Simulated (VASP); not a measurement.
# NaHgF3 (Pm-3m) in VASP: notebook

The runs below take NaHgF3 through single point, relaxation of cell and atoms, with PBEsol.

All numbers are computed with VASP 6.6.1; they aren't measurements. Logs are shortened: lines on timing, memory, paths and dates and some standing lists are left out, and cuts for length are marked.

### Step 1. The cell of the first run

The structure is cubic, space group Pm-3m (No. 221). Conventional cell: a = 4.492 Å, b = 4.492 Å, c = 4.492 Å, α = 90.00°, β = 90.00°, γ = 90.00°. Na (site symmetry m-3m) has 12 F at 3.18 Å and 8 Hg at 3.89 Å within 4.2 Å. Hg (site symmetry m-3m) has 6 F at 2.25 Å within 3.0 Å. Within 3.0 Å of F (site symmetry 4/mmm) lie 2 Hg at 2.25 Å.

### Step 2. Single point, PBEsol

File INCAR:

```
SYSTEM = NaHgF3
PREC     = Accurate       ! precision mode
ENCUT    = 600            ! plane-wave cutoff, eV
EDIFF    = 1E-6           ! SCF threshold, eV
ISMEAR   = -1             ! smearing method
SIGMA    = 0.03           ! smearing width, eV
LREAL    = .FALSE.        ! projectors in reciprocal space
LASPH    = .TRUE.         ! aspherical terms in the spheres
NELM     = 120            ! most SCF steps
ALGO     = Normal         ! electronic algorithm
ISIF     = 2              ! what is computed and relaxed
LWAVE    = .FALSE.        ! write WAVECAR
LCHARG   = .TRUE.         ! write CHGCAR
GGA      = PS             ! functional
LELF     = .TRUE.         ! ELF
LVHAR    = .TRUE.       
NBANDS   = 28             ! bands
GGA_COMPAT= .FALSE.
```

File KPOINTS:

```
Automatic mesh
0
G
  6 6 6
  0 0 0
```

File POSCAR:

```
NaHgF3
1.0
    4.4921176369      0.0000000000      0.0000000000
    0.0000000000      4.4921176369      0.0000000000
    0.0000000000      0.0000000000      4.4921176369
Na Hg F
1 1 3
Direct
    0.0000000000      0.0000000000      0.0000000000
    0.5000000000      0.5000000000      0.5000000000
    0.5000000000      0.5000000000      0.0000000000
    0.5000000000      0.0000000000      0.5000000000
    0.0000000000      0.5000000000      0.5000000000
```

Potentials or basis: VASP PAW PBE potentials, release 64 (Na_pv, Hg, F).

Command:

```sh
$ cat potpaw_PBE.64/Na_pv/POTCAR potpaw_PBE.64/Hg/POTCAR potpaw_PBE.64/F/POTCAR > POTCAR
$ mpirun -np 1 vasp_std > vasp.out
```

OUTCAR:

```text
SYSTEM = NaHgF3
   PREC = Accurate
   ENCUT = 600
   EDIFF = 1E-6
   ISMEAR = -1
   LREAL = .FALSE.
   LASPH = .TRUE.
   NELM = 120
   ISIF = 2
   GGA = PS

 ion  position               nearest neighbor table
   1  0.000  0.000  0.000-
   2  0.500  0.500  0.500-   3 2.25   4 2.25   5 2.25   3 2.25   4 2.25   5 2.25
   3  0.500  0.500  0.000-   2 2.25   2 2.25
   4  0.500  0.000  0.500-   2 2.25   2 2.25
   5  0.000  0.500  0.500-   2 2.25   2 2.25

  LATTYP: Found a simple cubic cell.
 ALAT       =     4.4921176369

  Lattice vectors:

 A1 = (   4.4921176369,   0.0000000000,   0.0000000000)
 A2 = (   0.0000000000,   4.4921176369,   0.0000000000)
 A3 = (   0.0000000000,   0.0000000000,   4.4921176369)

Analysis of symmetry for initial positions (statically):
=====================================================================
 Subroutine PRICEL returns:
 Original cell was already a primitive cell.

 Routine SETGRP: Setting up the symmetry group for a
 simple cubic supercell.

 Subroutine GETGRP returns: Found 48 space group operations
 (whereof 48 operations were pure point group operations)
 out of a pool of 48 trial point group operations.

The static configuration has the point symmetry O_h .

Analysis of symmetry for dynamics (positions and initial velocities):
=====================================================================
 Subroutine PRICEL returns:
 Original cell was already a primitive cell.

 Routine SETGRP: Setting up the symmetry group for a
 simple cubic supercell.

 Subroutine GETGRP returns: Found 48 space group operations
 (whereof 48 operations were pure point group operations)
 out of a pool of 48 trial point group operations.

The dynamic configuration has the point symmetry O_h .

 Subroutine INISYM returns: Found 48 space group operations
 (whereof 48 operations are pure point group operations),
 and found     1 'primitive' translations

----------------------------------------------------------------------------------------

                                     Primitive cell

  volume of cell :      90.6470

  direct lattice vectors                    reciprocal lattice vectors
     4.492117637  0.000000000  0.000000000     0.222612158  0.000000000  0.000000000
     0.000000000  4.492117637  0.000000000     0.000000000  0.222612158  0.000000000
     0.000000000  0.000000000  4.492117637     0.000000000  0.000000000  0.222612158

  length of vectors
     4.492117637  4.492117637  4.492117637     0.222612158  0.222612158  0.222612158

  position of ions in fractional coordinates (direct lattice)
     0.000000000  0.000000000  0.000000000
     0.500000000  0.500000000  0.500000000
     0.500000000  0.500000000  0.000000000
     0.500000000  0.000000000  0.500000000
     0.000000000  0.500000000  0.500000000

  ion indices of the primitive-cell ions
   primitive index   ion index
                 1           1
                 2           2
                 3           3
                 4           4
                 5           5

----------------------------------------------------------------------------------------

 KPOINTS: Automatic mesh

Automatic generation of k-mesh.
 Grid dimensions read from file:
 generate k-points for:    6    6    6

 Generating k-lattice:

  Cartesian coordinates                     Fractional coordinates (reciprocal lattice)
     0.037102026  0.000000000  0.000000000     0.166666667  0.000000000  0.000000000
     0.000000000  0.037102026  0.000000000     0.000000000  0.166666667  0.000000000
     0.000000000  0.000000000  0.037102026     0.000000000  0.000000000  0.166666667

  Length of vectors
     0.037102026  0.037102026  0.037102026

  Shift w.r.t. Gamma in fractional coordinates (k-lattice)
     0.000000000  0.000000000  0.000000000

 Subroutine IBZKPT returns following result:
 ===========================================

 Found     20 irreducible k-points:

 Following reciprocal coordinates:
            Coordinates               Weight
  0.000000  0.000000  0.000000      1.000000
  0.166667  0.000000  0.000000      6.000000
  0.333333  0.000000  0.000000      6.000000
  0.500000  0.000000  0.000000      3.000000
  0.166667  0.166667  0.000000     12.000000
  0.333333  0.166667  0.000000     24.000000
[... 12 lines left out ...]
  0.500000  0.500000  0.333333      6.000000
  0.500000  0.500000  0.500000      1.000000
   k-points           NKPTS =     20   k-points in BZ     NKDIM =     20   number of bands    NBANDS=     28
   number of dos      NEDOS =    301   number of ions     NIONS =      5
   total plane-waves  NPLWV =  46656
   dimension x,y,z NGX =    36 NGY =   36 NGZ =   36
   dimension x,y,z NGXF=    72 NGYF=   72 NGZF=   72
   ions per type =               1   1   3
   NGX,Y,Z   is equivalent  to a cutoff of  13.32, 13.32, 13.32 a.u.
   NGXF,Y,Z  is equivalent  to a cutoff of  26.65, 26.65, 26.65 a.u.
 SYSTEM =  NaHgF3
   PREC   = accura    normal or accurate (medium, high low for compatibility)
   ISTART =      0    job   : 0-new  1-cont  2-samecut
   ICHARG =      2    charge: 1-file 2-atom 10-const
   ISPIN  =      1    spin polarized calculation?
   LNONCOLLINEAR =      F non collinear calculations
   LSORBIT =      F    spin-orbit coupling
   LASPH  =      T    aspherical Exc in radial PAW
   ENCUT  =  600.0 eV  44.10 Ry    6.64 a.u.   8.97  8.97  8.97*2*pi/ulx,y,z
   NELM   =    120;   NELMIN=  2; NELMDL= -5     # of ELM steps
   EDIFF  = 0.1E-05   stopping-criterion for ELM
   LREAL  =      F    real-space projection
[... 7 lines left out ...]
   TEBEG  =    0.0;   TEEND  =   0.0 temperature during run
   PSTRESS=    0.0 pullay stress
   NELECT =      40.0000    total number of electrons
   NUPDOWN=      -1.0000    fix difference up-down
   EMIN   =  10.00;   EMAX   =-10.00  energy-range for DOS
   EFERMI =   0.00;   METHOD = LEGACY
   ISMEAR =    -1;   SIGMA  =   0.03  broadening in eV -4-tet -1-fermi 0-gaus
   EFERMI_NEDOS =   21; number of points for ismear=-14 and -15
   IALGO  =     38    algorithm
   IMIX   =      4    mixing-type and parameters
     AMIX     =   0.40;   BMIX     =  1.00
     AMIX_MAG =   1.60;   BMIX_MAG =  1.00
  volume/ion in A,a.u.               =      18.13       122.34
  Fermi-wavevector in a.u.,A,eV,Ry     =   1.246361  2.355280 21.135490  1.553415
  Thomas-Fermi vector in A             =   2.380541
   LORBIT       =      0    0 simple, 1 ext, 2 COOP (PROOUT), +10 PAW based schemes
   GGA     = PS    functional components
   LHFCALC =     F    Hartree Fock is set to
   AEXX    =    0.0000 exact exchange contribution
   IVDW    =     0    specifies the selected vdW correction
   LEPSILON=     F    determine dielectric tensor
   LRPA    =     F    only Hartree local field effects (RPA)
 non-spin polarized calculation
  energy-cutoff  :      600.00
  volume of cell :       90.65
 maximum number of plane-waves:      3040
 NGX is ok and might be reduce to    36

 number of electron      40.0000001 magnetization

 Free energy of the ion-electron system (eV)
  ---------------------------------------------------
  ext. energy  EPLUGINS =         0.00000000
  ---------------------------------------------------
  free energy    TOTEN  =       -16.45779980 eV

  energy without entropy =      -16.45743933  energy(sigma->0) =      -16.45761956

 E-fermi :  -0.6824     XC(G=0):  -8.3589

 val. band max:       -0.8233457710   @ k =   0.5000   0.5000   0.5000
 cond. band min:      -0.6309101273   @ k =   0.0000   0.0000   0.0000
 fundamental gap:      0.1924356437
 Fermi energy:        -0.6823686106

 k-point     1 :       0.0000    0.0000    0.0000
  band No.  band energies     occupation
      1     -24.1513      2.00000
      2     -24.1513      2.00000
      3     -24.1513      2.00000
      4     -22.6319      2.00000
      5     -22.3548      2.00000
      6     -22.3548      2.00000
[... 20 lines left out ...]
     27       8.8866      0.00000
     28      12.9803      0.00000

 k-point     2 :       0.1667    0.0000    0.0000
  band No.  band energies     occupation
      1     -24.1525      2.00000
      2     -24.1512      2.00000
      3     -24.1512      2.00000
      4     -22.6079      2.00000
      5     -22.3543      2.00000
      6     -22.3535      2.00000
[... 20 lines left out ...]
     27      10.4058      0.00000
     28      11.8119      0.00000

 k-point     3 :       0.3333    0.0000    0.0000
  band No.  band energies     occupation
      1     -24.1550      2.00000
      2     -24.1511      2.00000
      3     -24.1511      2.00000
      4     -22.5593      2.00000
      5     -22.3533      2.00000
      6     -22.3512      2.00000
[... 20 lines left out ...]
     27      10.5541      0.00000
     28      10.5541      0.00000

 k-point     4 :       0.5000    0.0000    0.0000
  band No.  band energies     occupation
      1     -24.1562      2.00000
      2     -24.1511      2.00000
      3     -24.1511      2.00000
      4     -22.5344      2.00000
      5     -22.3528      2.00000
      6     -22.3502      2.00000
[... 454 lines left out ...]
     27       9.2105      0.00000
     28       9.2801      0.00000

 k-point    19 :       0.5000    0.5000    0.3333
  band No.  band energies     occupation
      1     -24.1532      2.00000
      2     -24.1532      2.00000
      3     -24.1524      2.00000
      4     -22.3701      2.00000
      5     -22.3449      2.00000
      6     -22.3449      2.00000
[... 20 lines left out ...]
     27       8.4824      0.00000
     28       8.4824      0.00000

 k-point    20 :       0.5000    0.5000    0.5000
  band No.  band energies     occupation
      1     -24.1528      2.00000
      2     -24.1528      2.00000
      3     -24.1528      2.00000
      4     -22.3448      2.00000
      5     -22.3448      2.00000
      6     -22.3448      2.00000
[... 20 lines left out ...]
     27       7.6649      0.00000
     28       7.6649      0.00000

------------------------ aborting loop because EDIFF is reached ----------------------------------------

  FORCE on cell =-STRESS in cart. coord.  units (eV):
  Direction    XX          YY          ZZ          XY          YZ          ZX
  --------------------------------------------------------------------------------------
  -------------------------------------------------------------------------------------
  Total        0.2123010      0.2123010      0.2123010     -0.0000000     -0.0000000      0.0000000
  in kB        3.7524019      3.7524019      3.7524019     -0.0000000     -0.0000000      0.0000000
  external PRESSURE =       3.7524019 kB  Pullay stress =       0.0000000 kB

 VOLUME and BASIS-vectors are now :
 -----------------------------------------------------------------------------
  energy-cutoff  :      600.00
  volume of cell :       90.65
      direct lattice vectors                 reciprocal lattice vectors
     4.492117637  0.000000000  0.000000000     0.222612158  0.000000000  0.000000000
     0.000000000  4.492117637  0.000000000     0.000000000  0.222612158  0.000000000
     0.000000000  0.000000000  4.492117637     0.000000000  0.000000000  0.222612158

 POSITION                                       TOTAL-FORCE (eV/Angst)
 -----------------------------------------------------------------------------------
      0.00000      0.00000      0.00000         0.000000      0.000000      0.000000
      2.24606      2.24606      2.24606         0.000000      0.000000      0.000000
      2.24606      2.24606      0.00000         0.000000      0.000000      0.000000
      2.24606      0.00000      2.24606         0.000000      0.000000      0.000000
      0.00000      2.24606      2.24606         0.000000      0.000000      0.000000
 -----------------------------------------------------------------------------------
    total drift:                                0.000000      0.000000      0.000000

  FREE ENERGIE OF THE ION-ELECTRON SYSTEM (eV)
  ---------------------------------------------------
  free  energy   TOTEN  =       -16.4577997969 eV

  energy  without entropy=      -16.4574393327  energy(sigma->0) =      -16.45761956
```

Wall time 44 s (1 thread of Intel Xeon 8481C, shared host); peak memory 0.24 GiB.

What came out:

| Item | Value |
| --- | --- |
| Free energy | -16.4578 eV |
| Pressure | 0.4 GPa |
| Band gap on the k mesh | 0.19 eV (least direct gap 2.96 eV) |

Caveat: the PAW data sets were made with another functional, which shifts forces and pressure a little; spin-orbit coupling is left out, which moves the levels of the heavy elements. A k mesh can miss the band edges.

### Step 3. Relaxation of cell and atoms, PBEsol

This run uses another cell than the first one, of 8.97 Å³/atom.

File INCAR:

```
SYSTEM = NaHgF3
PREC     = Accurate       ! precision mode
ENCUT    = 600            ! plane-wave cutoff, eV
EDIFF    = 1E-7           ! SCF threshold, eV
ISMEAR   = -1             ! smearing method
SIGMA    = 0.03           ! smearing width, eV
LREAL    = .FALSE.        ! projectors in reciprocal space
LASPH    = .TRUE.         ! aspherical terms in the spheres
NELM     = 120            ! most SCF steps
ALGO     = Normal         ! electronic algorithm
ISIF     = 3              ! what is computed and relaxed
LWAVE    = .FALSE.        ! write WAVECAR
LCHARG   = .FALSE.        ! write CHGCAR
GGA      = PS             ! functional
IBRION   = 2              ! ionic algorithm
NSW      = 100            ! ionic steps
EDIFFG   = -0.01          ! ionic threshold
GGA_COMPAT= .FALSE.      
NELMIN   = 4
```

KPOINTS is that of step 2.

POSCAR: that of step 2 with these lines changed.

```diff
@@ -2,5 +2,5 @@
 1.0
-    4.4921176369      0.0000000000      0.0000000000
-    0.0000000000      4.4921176369      0.0000000000
-    0.0000000000      0.0000000000      4.4921176369
+    3.5533544400      0.0000000000      0.0000000000
+    0.0000000000      3.5533544400      0.0000000000
+    0.0000000000      0.0000000000      3.5533544400
 Na Hg F
```

Potentials or basis: VASP PAW PBE potentials, release 64 (Na_pv, Hg, F).

Command:

```sh
$ cat potpaw_PBE.64/Na_pv/POTCAR potpaw_PBE.64/Hg/POTCAR potpaw_PBE.64/F/POTCAR > POTCAR
$ mpirun -np 1 vasp_std > vasp.out
```

Wall time 6.5 min (1 thread of Intel Xeon 8481C, shared host); peak memory 0.18 GiB.

It converged, with:

```yaml
Free_energy: -15.7471 eV
Relaxed_volume: 16.59 Å³/atom
Relaxed_cell: a = 4.361 Å, b = 4.361 Å, c = 4.361 Å, α = 90.00°, β = 90.00°, γ = 90.00°
Space_group_after_relaxing_to_0.1_Å: Pm-3m (No. 221)
Pressure_after_relaxing: 0.0 GPa
Band_gap_on_the_k_mesh: 0.01 eV (least direct gap 3.48 eV)
```

Final structure:
```yaml
crystal:
  lattice:
    - [4.36143, 0.00000, 0.00000]
    - [0.00000, 4.36143, 0.00000]
    - [0.00000, 0.00000, 4.36143]
  atoms:
    - { symbol: Na, position: [0.00000, 0.00000, 0.00000] }
    - { symbol: Hg, position: [0.50000, 0.50000, 0.50000] }
    - { symbol: F, position: [0.50000, 0.50000, 0.00000] }
    - { symbol: F, position: [0.50000, 0.00000, 0.50000] }
    - { symbol: F, position: [0.00000, 0.50000, 0.50000] }
```

Levels at points of the mesh, in eV from the valence-band top:
```
           k point  band 18  band 19  band 20  band 21  band 22  band 23
(0.00, 0.00, 0.00)    -3.54    -3.54    -3.54     0.01     4.80     9.54
(0.50, 0.00, 0.00)    -2.80    -2.80    -2.35     3.05     4.25     7.59
(0.50, 0.50, 0.00)    -2.80    -2.74     0.00     4.77     5.81     6.08
(0.50, 0.50, 0.50)    -2.71     0.00     0.00     5.86     6.13     7.30
```

Caveat: the volume moved by over 15 % at a fixed basis, so the end points are rough; the smearing spreads over this small gap; the PAW data sets were made with another functional, which shifts forces and pressure a little; spin-orbit coupling is left out, which moves the levels of the heavy elements.

The gap in the log of VASP goes by the Fermi energy; the results here count the filled bands.